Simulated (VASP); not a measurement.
**Cr: single point with PBE**

Cr:

```
CELL_PARAMETERS angstrom
-1.56646 1.56646 1.22184
1.56646 -1.56646 1.22184
1.56646 1.56646 -1.22184
ATOMIC_POSITIONS crystal
Cr 0.00000 0.00000 0.00000
```

This cell differs from its parent crystal: ratio of the length along z to the lengths across it x 0.78, volume and fractional coordinates fixed.

```json
{
  "Program": "VASP 6.6.1",
  "Task": "single point",
  "Functional": "PBE",
  "Potentials or basis": "VASP PAW PBE potentials, release 64 (Cr_pv)",
  "Cutoff": "520 eV",
  "k mesh": "26 × 26 × 26",
  "Occupations": "gaussian, width 0.15 eV",
  "Spin": "no spin polarisation",
  "Dipole correction": "no",
  "Further INCAR settings": "ALGO = Fast; EDIFF = 1e-06; NBANDS = 12"
}
```

| Quantity | Value |
| --- | --- |
| Pressure | -1.9 GPa |
| Band gap on the k mesh | zero (band 6 reaches 12.88 eV, above the bottom of band 7 at 9.31 eV) |

Stress tensor (GPa, compression positive):
```
-11.73   0.00   0.00
  0.00 -11.73   0.00
  0.00   0.00  17.62
```

Levels at points of the mesh, in eV from the Fermi level:
| k point | band 3 | band 4 | band 5 | band 6 | band 7 | band 8 | band 9 | band 10 |
| --- | --- | --- | --- | --- | --- | --- | --- | --- |
| (0.00, 0.00, 0.00) | -42.42 | -7.67 | -1.97 | -0.40 | 0.35 | 0.35 | 1.83 | 7.27 |
| (0.50, 0.00, 0.00) | -42.78 | -4.17 | -2.83 | 0.90 | 2.20 | 2.51 | 2.72 | 7.26 |
| (0.50, 0.50, 0.00) | -42.56 | -4.09 | -0.47 | -0.34 | -0.28 | 0.84 | 2.70 | 7.25 |
| (0.50, 0.50, 0.50) | -42.72 | -4.33 | -3.70 | 2.45 | 2.45 | 2.66 | 7.26 | 7.50 |

Run time: 3.2 min on 1 thread of AMD EPYC 7R43 64-Core Processor (Zen 3), with other jobs on the host, peak memory 0.25 GiB.

Caveat: the run has no spin polarisation. Spin polarisation is off, so any magnetic state and its effect on volume and gap are missing.
